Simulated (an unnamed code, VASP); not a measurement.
## One calculation of GaSb, two programs

```
Ga Sb
1.0
     0.00000    2.87940    3.22103
     3.22103    0.00000    3.22103
     3.22103    2.87940    0.00000
Ga Sb
1 1
Direct
  0.00000 0.00000 0.00000
  0.75000 0.75000 0.75000
```

Change from the starting cell: strain +e along x and -e along y +0.0000, strain +e along z and -e/2 along x and y -0.0733.

Alike in both runs: task single point; functional PBE; k mesh 12 × 12 × 12; occupations gaussian, width 0.15 eV; no spin polarisation.

```csv
,VASP,unnamed code
version,VASP 6.6.1,unnamed code
potentials or method,"VASP PAW PBE potentials, release 64 (Ga_d, Sb)","scalar-relativistic, plane waves, PAW"
plane-wave cutoff (eV),500,420
valence electrons in the cell,18,28
```

The unnamed code gave:

* gap on the k mesh at the Fermi level (eV): 0.14
* least direct gap on the mesh (eV): 0.53
* pressure (GPa): 0.1
* traceless stress, the component that is largest in VASP (GPa): 2.46

Problem. Which values does VASP return?

Solution. gap on the k mesh at the Fermi level (eV): 0.13; least direct gap on the mesh (eV): 0.53; pressure (GPa): 0.1; traceless stress, the component that is largest in VASP (GPa): 2.45.

VASP's potentials hold 18 valence electrons a cell and the unnamed code's 28, so a difference there can come from the potentials and not from the codes.

Spin-orbit coupling is off throughout.

Cost of the runs:

- unnamed code: 7.3 s of wall time on 1 thread of an Intel Xeon 6975P-C (Granite Rapids), started by `dft run input.yaml --threads 1 --pin off --max-ram 2048MiB --backend cpu --events-out ev --progress --plain --runs-dir out`.

Each run was timed once on a shared host, so it is rough. A run may also have computed things that aren't shown. The unnamed code was a development build. These times show the scale of the cost.
